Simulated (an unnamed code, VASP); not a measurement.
**HfS2: VASP beside the unnamed code**

File INCAR:

```
SYSTEM = HfS2
PREC = Accurate ; ENCUT = 400
EDIFF = 1E-6 ; ISMEAR = 0
SIGMA = 0.04 ; LREAL = .False.
LASPH = .True. ; NELM = 120
ALGO = Normal ; ISIF = 2
LWAVE = .False. ; LCHARG = .True.
LDIPOL = .True. ; IDIPOL = 3
DIPOL = 0.5 0.5 0.392 ; GGA = PE
IVDW = 12 ; LELF = .True.
LVHAR = .True. ; LVACPOTAV = .True.
NBANDS = 18 ; GGA_COMPAT = .False.
NELMDL = -8
```

KPOINTS

```
regular mesh
0
Gamma
  12 12 1
  0 0 0
```

The input POSCAR:

```
HfS2
1.0
    3.5943749694      0.0000000000      0.0000000000
   -1.7971874847      3.1128200342      0.0000000000
    0.0000000000      0.0000000000     22.4800000000
S Hf
2 1
Direct
    0.3333333333      0.6666666667      0.3265205554
    0.6666666667      0.3333333333      0.4569047630
    0.0000000000      0.0000000000      0.3917573330
```

Input for the unnamed code:

```yaml
crystal:
  lattice:
    - [3.5943749694, 0.0, 0.0]
    - [-1.7971874847, 3.1128200342, 0.0]
    - [0.0, 0.0, 22.48]
  atoms:
    - { symbol: S, position: [0.3333333333, 0.6666666667, 0.3265205554] }
    - { symbol: Hf, position: [0.0, 0.0, 0.391757333] }
    - { symbol: S, position: [0.6666666667, 0.3333333333, 0.456904763] }
basis:
  ecutwfc: 420
kpoints:
  mp_grid: { grid: [12, 12, 1] }
hamiltonian:
  xc: pbe
  dispersion: d3bj
  pseudopotentials: { kind: paw, paw: { folder: soft_1 } }
scf:
  occupations: { method: gaussian, width: 0.04 }
  n_extra_bands: 7
  max_iter: 160
output:
  forces: true
  eigenvalues: true
  write_density: true
  write_potential: true
  elf: true
  volumetric_format: npy
efield:
  axis: 3
  dipole_correction: true
```

Alike in both runs: task single point; functional PBE; dispersion D3(BJ); k mesh 12 × 12 × 1; occupations gaussian, width 0.04 eV; no spin polarisation.

```csv
,VASP,unnamed code
version,VASP 6.6.1,unnamed code
potentials or method,"VASP PAW PBE potentials, release 64 (S, Hf_pv), cutoff 400 eV","scalar-relativistic, plane waves, PAW"
valence electrons in the cell,22,38
```

|  | VASP | unnamed code | unnamed code less VASP |
| --- | --- | --- | --- |
| gap on the k mesh at the Fermi level (eV) | 1.14 | 1.13 | -0.017 |
| least direct gap on the mesh (eV) | 2.07 | 2.04 | -0.022 |
| rms of the force components (eV/Å) | 0.028 | 0.008 | -0.0194 |

VASP's potentials hold 22 valence electrons a cell and the unnamed code's 38, so a difference there can come from the potentials and not from the codes.

Spin-orbit coupling is off throughout.

Run times:

- unnamed code: 11 s of wall time on 2 threads of an Intel Xeon Platinum 8259CL (Skylake/Cascade Lake), started by `dft run input.yaml --threads 2 --pin off --max-ram 5120MiB --backend cpu --events-out ev --progress --plain --runs-dir out`.

Each run was timed once on a shared host, so it is rough. A time includes anything else that the run computed. The unnamed code was a development build.
